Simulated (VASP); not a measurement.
# YN (Fm-3m) in VASP: single point with HSE06

Aim: the single point of YN with HSE06.

All numbers are computed with VASP 6.6.1; they aren't measurements. Logs are shortened: lines on timing, memory, paths and dates and some standing lists are left out, and cuts for length are marked.

## 1. The cell of the first run

Symmetry: Fm-3m, No. 225, cubic system. The conventional cell has a = 4.896 Å, b = 4.896 Å, c = 4.896 Å, α = 90.00°, β = 90.00°, γ = 90.00°. Y (site symmetry m-3m) has 6 N at 2.45 Å within 3.2 Å. Within 3.2 Å of N (site symmetry m-3m) lie 6 Y at 2.45 Å.

## 2. Single point, HSE06, non-collinear spin, zero start, spin-orbit coupling

Input file POSCAR:

```
YN
1.0
    0.0000000000      2.4480469255      2.4480469255
    2.4480469255      0.0000000000      2.4480469255
    2.4480469255      2.4480469255      0.0000000000
Y N
1 1
Direct
    0.0000000000      0.0000000000      0.0000000000
    0.5000000000      0.5000000000      0.5000000000
```

Input file INCAR.step1:

```
  PREC = Accurate
  ENCUT = 520
  EDIFF = 1E-5
  ISMEAR = -1
  SIGMA = 0.02
  LREAL = False
  LASPH = True
  NELM = 200
  ALGO = Normal
  ISIF = 2
  LWAVE = True
  LCHARG = False
  LNONCOLLINEAR = True
  MAGMOM = 0 0 0 0 0 0
  LORBIT = 11
  LSORBIT = True
  GGA_COMPAT = False
  LORBMOM = True
  LMAXMIX = 4
  NBANDS = 28
  GGA = PE
  KPAR = 4
```

Input file INCAR.step2:

```
  PREC = Accurate
  ENCUT = 520
  EDIFF = 1E-6
  ISMEAR = -1
  SIGMA = 0.02
  LREAL = False
  LASPH = True
  NELM = 200
  ALGO = Normal
  ISIF = 2
  LWAVE = False
  LCHARG = False
  LNONCOLLINEAR = True
  MAGMOM = 0 0 0 0 0 0
  LORBIT = 11
  LSORBIT = True
  GGA_COMPAT = False
  LORBMOM = True
  LMAXMIX = 4
  GGA = PE
  LHFCALC = True
  HFSCREEN = 0.2079
  PRECFOCK = Normal
  NBANDS = 28
  ISTART = 1
  KPAR = 4
```

Input file KPOINTS:

```
regular mesh
0
Gamma
  6 6 6
```

Potentials or basis: VASP PAW PBE potentials, release 64 (Y_sv, N).

The run is started by

```
cat potpaw_PBE.64/Y_sv/POTCAR potpaw_PBE.64/N/POTCAR > POTCAR
cp INCAR.step1 INCAR
mpirun -np 4 vasp_ncl > vasp.out
cp INCAR.step2 INCAR
mpirun -np 4 vasp_ncl > vasp.out
```

OUTCAR:

```text
PREC = Accurate
   ENCUT = 520
   EDIFF = 1E-6
   ISMEAR = -1
   LREAL = False
   LASPH = True
   NELM = 200
   ISIF = 2
   LNONCOLLINEAR = True
   LORBIT = 11
   LSORBIT = True
   GGA = PE
   LHFCALC = True
   HFSCREEN = 0.2079
   PRECFOCK = Normal
   ISTART = 1

 ion  position               nearest neighbor table
   1  0.000  0.000  0.000-   2 2.45   2 2.45   2 2.45   2 2.45   2 2.45   2 2.45
   2  0.500  0.500  0.500-   1 2.45   1 2.45   1 2.45   1 2.45   1 2.45   1 2.45

  LATTYP: Found a face centered cubic cell.
 ALAT       =     4.8960938510

  Lattice vectors:

 A1 = (   0.0000000000,   2.4480469255,   2.4480469255)
 A2 = (   2.4480469255,   0.0000000000,   2.4480469255)
 A3 = (   2.4480469255,   2.4480469255,   0.0000000000)

Analysis of symmetry for initial positions (statically):
=====================================================================
 Subroutine PRICEL returns:
 Original cell was already a primitive cell.

 Routine SETGRP: Setting up the symmetry group for a
 face centered cubic supercell.

 Subroutine GETGRP returns: Found 48 space group operations
 (whereof 48 operations were pure point group operations)
 out of a pool of 48 trial point group operations.

The static configuration has the point symmetry O_h .

Analysis of symmetry for dynamics (positions and initial velocities):
=====================================================================
 Subroutine PRICEL returns:
 Original cell was already a primitive cell.

 Routine SETGRP: Setting up the symmetry group for a
 face centered cubic supercell.

 Subroutine GETGRP returns: Found 48 space group operations
 (whereof 48 operations were pure point group operations)
 out of a pool of 48 trial point group operations.

The dynamic configuration has the point symmetry O_h .

Analysis of structural, dynamic, and magnetic symmetry:
=====================================================================
 Subroutine PRICEL returns:
 Original cell was already a primitive cell.

 Routine SETGRP: Setting up the symmetry group for a
 face centered cubic supercell.

 Subroutine GETGRP returns: Found 48 space group operations
 (whereof 48 operations were pure point group operations)
 out of a pool of 48 trial point group operations.

The overall configuration has the point symmetry O_h .
[... 676 lines left out ...]
    total drift:                                0.000000     -0.000003     -0.000003

  FREE ENERGIE OF THE ION-ELECTRON SYSTEM (eV)
  ---------------------------------------------------
  free  energy   TOTEN  =       -21.3267140640 eV

  energy  without entropy=      -21.3267140640  energy(sigma->0) =      -21.32671406

 orbital moment (x)

 # of ion     p       d       f       tot
 ------------------------------------------------
  1        -0.000  -0.000   0.000  -0.000
  2        -0.000   0.000   0.000  -0.000
 ------------------------------------------------
           -0.000  -0.000   0.000  -0.000

 orbital moment (y)

 # of ion     p       d       f       tot
 ------------------------------------------------
  1         0.000   0.000   0.000   0.000
  2         0.000   0.000   0.000   0.000
 ------------------------------------------------
            0.000   0.000   0.000   0.000

 orbital moment (z)

 # of ion     p       d       f       tot
 ------------------------------------------------
  1         0.000   0.000   0.000   0.000
  2         0.000   0.000   0.000   0.000
 ------------------------------------------------
            0.000   0.000   0.000   0.000

 Spin-Orbit-Coupling matrix elements

 Ion:    1  E_soc:     -0.0920443
 l=   1
     0.0000000    -0.0152415    -0.0152415
    -0.0152415     0.0000000    -0.0152415
    -0.0152415    -0.0152415     0.0000000
 l=   2
     0.0000000    -0.0000123     0.0000000    -0.0000123    -0.0000869
    -0.0000123     0.0000000    -0.0000652    -0.0000123    -0.0000217
     0.0000000    -0.0000652     0.0000000    -0.0000652     0.0000000
    -0.0000123    -0.0000123    -0.0000652     0.0000000    -0.0000217
    -0.0000869    -0.0000217     0.0000000    -0.0000217     0.0000000
 l=   3
     0.0000000     0.0000000     0.0000000     0.0000000     0.0000000     0.0000000    -0.0000000
     0.0000000     0.0000000     0.0000000     0.0000000     0.0000000     0.0000000     0.0000000
     0.0000000     0.0000000     0.0000000    -0.0000000     0.0000000     0.0000000     0.0000000
     0.0000000     0.0000000    -0.0000000     0.0000000    -0.0000000     0.0000000     0.0000000
     0.0000000     0.0000000     0.0000000    -0.0000000     0.0000000     0.0000000     0.0000000
     0.0000000     0.0000000     0.0000000     0.0000000     0.0000000     0.0000000     0.0000000
    -0.0000000     0.0000000     0.0000000     0.0000000     0.0000000     0.0000000     0.0000000

 Ion:    2  E_soc:     -0.0001513
 l=   1
     0.0000000    -0.0000252    -0.0000252
    -0.0000252     0.0000000    -0.0000252
    -0.0000252    -0.0000252     0.0000000
 l=   2
     0.0000000     0.0000000     0.0000000     0.0000000     0.0000000
     0.0000000     0.0000000     0.0000000     0.0000000     0.0000000
     0.0000000     0.0000000     0.0000000     0.0000000     0.0000000
     0.0000000     0.0000000     0.0000000     0.0000000     0.0000000
     0.0000000     0.0000000     0.0000000     0.0000000     0.0000000
 l=   3
     0.0000000     0.0000000     0.0000000     0.0000000     0.0000000     0.0000000     0.0000000
     0.0000000     0.0000000     0.0000000     0.0000000     0.0000000     0.0000000     0.0000000
     0.0000000     0.0000000     0.0000000     0.0000000     0.0000000     0.0000000     0.0000000
     0.0000000     0.0000000     0.0000000     0.0000000     0.0000000     0.0000000     0.0000000
     0.0000000     0.0000000     0.0000000     0.0000000     0.0000000     0.0000000     0.0000000
     0.0000000     0.0000000     0.0000000     0.0000000     0.0000000     0.0000000     0.0000000
     0.0000000     0.0000000     0.0000000     0.0000000     0.0000000     0.0000000     0.0000000

 total charge

# of ion       s       p       d       f       tot
--------------------------------------------------
    1        2.187   6.549   0.984   0.101   9.821
    2        1.240   2.433   0.000   0.000   3.672
--------------------------------------------------
tot          3.426   8.982   0.984   0.101  13.493

 magnetization (x)

# of ion       s       p       d       f       tot
--------------------------------------------------
    1       -0.000   0.000   0.000  -0.000  -0.000
    2       -0.000   0.000   0.000   0.000  -0.000
--------------------------------------------------
tot         -0.000   0.000   0.000  -0.000  -0.000

 magnetization (y)

# of ion       s       p       d       f       tot
--------------------------------------------------
    1        0.000  -0.000  -0.000  -0.000  -0.000
    2        0.000  -0.000   0.000   0.000   0.000
--------------------------------------------------
tot          0.000  -0.000  -0.000  -0.000  -0.000

 magnetization (z)

# of ion       s       p       d       f       tot
--------------------------------------------------
    1       -0.000  -0.000  -0.000  -0.000  -0.000
    2        0.000   0.000   0.000   0.000   0.000
--------------------------------------------------
tot         -0.000  -0.000  -0.000  -0.000  -0.000
```

It took 59 min on 4 MPI ranks of Oxide Virtual Turin-like, shared host; peak memory 0.33 GiB.

What came out:

| Quantity | Value |
| --- | --- |
| Free energy | -21.3267 eV |
| Pressure | -1.8 GPa |
| Net moment | 0.00 μB per cell |
| Valence electrons inside the program's atomic spheres | Y 9.82; N 3.67 |

Moments on the atoms (μB; x, y, z):
```
Y   0.00 0.00 0.00
N   0.00 0.00 0.00
```

Caveat: the k points lie up to 0.37 Å⁻¹ apart; the PAW data sets were made with another functional, which shifts forces and pressure a little.
